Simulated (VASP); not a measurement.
Set up this calculation in VASP 6.6.1, as the native input.

* Task: relaxation of cell and atoms
* Functional: PBE
* Potentials or basis: VASP PAW PBE potentials, release 64 (Ta_pv, N)
* Cutoff: 600 eV
* k mesh: 4 × 4 × 4
* Occupations: gaussian, width 0.1 eV
* Spin: no spin polarisation
* Dipole correction: no
* Further INCAR settings: ALGO = Normal; EDIFF = 1e-07; IBRION = 2; EDIFFG = -0.04; NSW = 90; ISIF = 3

The structure of Ta3N lies in POSCAR:

```
Ta3N
1.0
    3.8984154161      0.0000000000      0.0000000000
    0.0000000000      3.8984154161      0.0000000000
    0.0000000000      0.0000000000      3.8583451468
Ta N
3 1
Direct
    0.0000000000      0.5000000000      0.5000000000
    0.5000000000      0.0000000000      0.5000000000
    0.5000000000      0.5000000000      0.0000000000
    0.0000000000      0.0000000000      0.0000000000
```

The input as run:

INCAR

```
PREC = Accurate
ENCUT = 600
EDIFF = 1E-7
ISMEAR = 0
SIGMA = 0.1
LREAL = F
LASPH = T
NELM = 120
ALGO = Normal
ISIF = 3
LWAVE = F
LCHARG = F
GGA = PE
IBRION = 2
NSW = 90
EDIFFG = -0.04
GGA_COMPAT = F
NELMIN = 4
```

KPOINTS

```
Automatic mesh
0
Gamma
  4 4 4
```

Potentials or basis: VASP PAW PBE potentials, release 64 (Ta_pv, N).

Launch:

```sh
$ cat potpaw_PBE.64/Ta_pv/POTCAR potpaw_PBE.64/N/POTCAR > POTCAR
$ mpirun -np 1 vasp_std > vasp.out
```

Results of the run:

```json
{
  "Relaxed volume": "15.57 Å³/atom",
  "Relaxed cell": "a = 4.409 Å, b = 4.409 Å, c = 3.203 Å, α = 90.00°, β = 90.00°, γ = 90.00°",
  "Space group after relaxing (to 0.1 Å)": "P4/mmm (No. 123)",
  "Energy gained by relaxing": "292.5 meV/atom",
  "Ionic steps": "15",
  "Pressure after relaxing": "0.0 GPa",
  "Band gap on the k mesh": "zero (bands 19 and 20 overlap by 1.20 eV)"
}
```

Caveat: the k points lie up to 0.49 Å⁻¹ apart in the final cell, too coarse for converged energies and pressures of a metal; a cell axis changed by over 15 % at a fixed basis, so the end point is rough; spin-orbit coupling is left out, which moves the levels of the heavy elements.

It took 3.2 min on 1 thread of Intel Xeon 8481C, with other jobs on the host, peak memory 0.2 GiB.
